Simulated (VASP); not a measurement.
Here is a VASP 6.6.1 calculation.

File INCAR:

```
PREC = Accurate
ENCUT = 600
EDIFF = 1E-6
ISMEAR = 0
SIGMA = 0.15
LREAL = F
LASPH = T
NELM = 200
ALGO = Normal
ISIF = 2
LWAVE = F
LCHARG = F
ISPIN = 2
MAGMOM = 2 0 0 0 0
LORBIT = 11
LMAXMIX = 4
GGA = PE
NBANDS = 31
GGA_COMPAT = F
```

File KPOINTS:

```
regular mesh
0
Gamma
  4 4 4
```

File POSCAR:

```
NiF4
1.0
   -2.3966906204      2.3966906204      2.3966906204
    2.3966906204     -2.3966906204      2.3966906204
    2.3966906204      2.3966906204     -2.3966906204
Ni F
1 4
Direct
    0.0000000000      0.0000000000      0.0000000000
    0.0000000000      0.0000000000      0.5000000000
    0.5000000000      0.0000000000      0.0000000000
    0.5000000000      0.5000000000      0.5000000000
    0.0000000000      0.5000000000      0.0000000000
```

Potentials or basis: VASP PAW PBE potentials, release 64 (Ni, F).

Run with:

```bash
$ cat potpaw_PBE.64/Ni/POTCAR potpaw_PBE.64/F/POTCAR > POTCAR
$ mpirun -np 1 vasp_std > vasp.out
```

(1) Predict the pressure.

(2) Estimate the net moment.

Results:

(1) 0.0 GPa.

(2) 3.95 μB per cell.

Caveat: the k points lie up to 0.46 Å⁻¹ apart; a cell with one magnetic atom can't hold antiferromagnetic order, which such compounds often take.

Time and hardware: the PBE single point behind this (5 atoms in its input) took 74 s on one MPI rank of Intel Xeon 8481C. The host was shared with other jobs.
